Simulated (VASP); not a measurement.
Set up this calculation in VASP 6.6.1, as the native input.

* Task: single point
* Functional: PBE
* Potentials or basis: VASP PAW PBE potentials, release 64 (Al, Be, N, H)
* Cutoff: 520 eV
* k mesh: 2 × 2 × 2, shifted
* Occupations: fermi-dirac, width 0.01 eV
* Spin: no spin polarisation
* Dipole correction: no
* Further INCAR settings: LREAL = Auto; ALGO = Normal; EDIFF = 1e-07; NBANDS = 86

The structure of BeAl15HN16 (a cell with a defect) lies in POSCAR:

```
BeAl15HN16
1.0
    6.2595139128      0.0000000578      0.0000000000
   -3.1297570064      5.4208980350      0.0000000000
    0.0000000000      0.0000000000     10.0348065929
Al Be N H
15 1 16 1
Direct
    0.3326785622      0.1701131864      0.2414943488
    0.3306356335      0.1719387490      0.7478344903
    0.1659364606      0.3368865955      0.9990707048
    0.3302792578      0.6630722985      0.2547084510
    0.1561920903      0.8194604990      0.5056487513
    0.3333905027      0.6670032100      0.7489221051
    0.1667661497      0.8352672883      0.9992473918
    0.8398096992      0.1725373131      0.2546709347
    0.6832133121      0.3465948948      0.5056602369
    0.8354074958      0.1691710492      0.7489721505
    0.6674755358      0.3359963223      0.9992709199
    0.8340243096      0.6686283655      0.2496407561
    0.6672026854      0.8354666635      0.5021646161
    0.8320363107      0.6706817453      0.7535746108
    0.6654027766      0.8372854681      1.0023315495
    0.1390104137      0.3634415953      0.5163672852
    0.3600211513      0.1427104712      0.4305572573
    0.1683875129      0.3346946670      0.1887307846
    0.3315597528      0.1711796673      0.9393774448
    0.1665398869      0.3355470692      0.6835714639
    0.3237997041      0.6534170102      0.4452649503
    0.1681293590      0.8320814400      0.1890681104
    0.3323983500      0.6703960814      0.9392541279
    0.1659006004      0.8342936192      0.6925346278
    0.8490499074      0.1788333261      0.4452501046
    0.6706045104      0.3344261515      0.1890879699
    0.8323183822      0.1702860558      0.9393365457
    0.6682842487      0.3369012616      0.6925336589
    0.8326073979      0.6701417803      0.4397983459
    0.6669861149      0.8357240054      0.1936629882
    0.8311687950      0.6715630264      0.9422386762
    0.6680083446      0.8345607833      0.6912442623
    0.4524924895      0.0503260451      0.3992495584
```

The input as run:

INCAR

```
SYSTEM = BeAl15HN16
ALGO = Normal
EDIFF = 1E-7
ENCUT = 520
GGA = PE
ISIF = 2
ISMEAR = -1
LASPH = .True.
LCHARG = .True.
LELF = .True.
LREAL = Auto
LVHAR = .True.
LWAVE = .False.
NBANDS = 86
NELM = 60
PREC = Accurate
SIGMA = 0.01
```

KPOINTS

```
Automatic mesh
0
Gamma
  2 2 2
  0.5 0.5 0.5
```

Potentials or basis: VASP PAW PBE potentials, release 64 (Al, Be, N, H).

The run is started by

```sh
$ cat potpaw_PBE.64/Al/POTCAR potpaw_PBE.64/Be/POTCAR potpaw_PBE.64/N/POTCAR potpaw_PBE.64/H/POTCAR > POTCAR
$ mpirun -np 1 vasp_std > vasp.out
```

Results of the run:

```json
{"Pressure": "-0.2 GPa", "Largest force": "0.394 eV/Å", "Band gap on the k mesh": "5.08 eV"}
```

Caveat: the k points lie up to 0.58 Å⁻¹ apart.

Wall time 8.5 min on 1 thread of Intel(R) Xeon(R) Platinum 8488C (Sapphire Rapids) (shared host), peak memory 0.56 GiB.
